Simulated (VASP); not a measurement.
**Al12HCl: single point with PBEsol**

System: Al12HCl, a slab with vacuum.

```
CELL_PARAMETERS angstrom
5.72757 0.00000 0.00000
2.86378 4.96022 0.00000
0.00000 0.00000 17.67654
ATOMIC_POSITIONS crystal
Al 0.16667 0.16667 0.05657
Al 0.66667 0.16667 0.05657
Al 0.16667 0.66667 0.05657
Al 0.66667 0.66667 0.05657
Al 0.83205 0.34098 0.18348
Al 0.33350 0.33350 0.19107
Al 0.83616 0.83616 0.18181
Al 0.34098 0.83205 0.18348
Al 0.99439 0.99439 0.30773
Al 0.48940 0.99845 0.31711
Al 0.99845 0.48940 0.31711
Al 0.50590 0.50590 0.31119
Cl 0.24210 0.24210 0.43018
H 0.83346 0.83346 0.36244
```

| Item | Value |
| --- | --- |
| Program | VASP 6.6.1 |
| Task | single point |
| Functional | PBEsol |
| Potentials or basis | VASP PAW PBE potentials, release 64 (Al, Cl, H) |
| Cutoff | 400 eV |
| k mesh | 1 × 1 × 1 |
| Occupations | gaussian, width 0.15 eV |
| Spin | no spin polarisation |

```json
{"Largest force": "1.461 eV/Å"}
```

Forces on the atoms (eV/Å):
```
Al  -0.158 -0.091  1.187
Al   0.144 -0.548  1.030
Al  -0.402  0.399  1.030
Al   0.437  0.252  0.761
Al  -0.407  0.210  0.157
Al   0.500  0.289  0.105
Al  -0.090 -0.052  0.205
Al  -0.022 -0.457  0.157
Al  -0.544 -0.314 -0.757
Al   0.693 -0.862 -0.775
Al  -0.400  1.031 -0.775
Al   0.289  0.167 -0.885
Cl   0.022  0.013 -1.461
H   -0.063 -0.036  0.020
```

Levels at points of the mesh, in eV from the Fermi level:
```
           k point  band 19  band 20  band 21  band 22  band 23  band 24  band 25  band 26
(0.00, 0.00, 0.00)    -2.12    -1.84    -0.80    -0.05     0.06     0.19     0.35     0.43
```

Wall time 60 s on 1 thread of Intel Xeon 8481C (shared host), peak memory 0.44 GiB.

Caveat: the k points lie up to 1.27 Å⁻¹ apart, too coarse for converged energies, forces and pressures; there is no dipole correction, which matters where the two faces differ; the PAW data sets were made with another functional, which shifts forces and pressure a little.
